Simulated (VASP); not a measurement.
## La3Be4: single point with PBE

Crystal: La3Be4.

```
La Be
1.0
     5.49988    0.00000    0.00000
     0.00000    5.49988    0.00000
     0.00000    0.00000    5.49988
La Be
3 4
Direct
  0.00000 0.00000 0.50000
  0.50000 0.00000 0.00000
  0.00000 0.50000 0.00000
  0.63317 0.63317 0.63317
  0.36683 0.36683 0.63317
  0.36683 0.63317 0.36683
  0.63317 0.36683 0.36683
```

The cell was generated, and may not be a known phase.

```yaml
Program: VASP 6.6.1
Task: single point
Functional: PBE
Potentials_or_basis: VASP PAW PBE potentials, release 64 (La, Be)
Cutoff: 520 eV
k_mesh: 8 × 8 × 8
Occupations: gaussian, width 0.1 eV
Spin: no spin polarisation
Dipole_correction: no
Further_INCAR_settings: ALGO = Normal; EDIFF = 1e-06; NBANDS = 30
```

| Property | Result |
| --- | --- |
| Pressure | 0.0 GPa |
| Largest force | 0.014 eV/Å |
| Band gap on the k mesh | zero (an odd number of electrons rules out a gap without spin polarisation) |

Forces in eV/Å, atoms in the order of the input:
```
La   0.000  0.000  0.000
La   0.000  0.000  0.000
La   0.000  0.000  0.000
Be   0.008  0.008  0.008
Be  -0.008 -0.008  0.008
Be  -0.008  0.008 -0.008
Be   0.008 -0.008 -0.008
```

Levels at points of the mesh, in eV from the Fermi level:
| k point | band 18 | band 19 | band 20 | band 21 | band 22 | band 23 |
| --- | --- | --- | --- | --- | --- | --- |
| (0.00, 0.00, 0.00) | -1.31 | -1.31 | -1.14 | -1.14 | -1.14 | -1.06 |
| (0.50, 0.00, 0.00) | -1.04 | -0.60 | -0.28 | -0.10 | 0.33 | 0.33 |
| (0.50, 0.50, 0.00) | -0.59 | -0.33 | -0.33 | 0.34 | 0.41 | 0.64 |
| (0.50, 0.50, 0.50) | -1.71 | -1.71 | -1.08 | 1.17 | 1.17 | 1.25 |

Wall time 4.1 min on 1 thread of Intel(R) Xeon(R) Platinum 8488C (Sapphire Rapids), on a shared host, peak memory 0.35 GiB.

Caveat: spin-orbit coupling is left out, which moves the levels of the heavy elements.
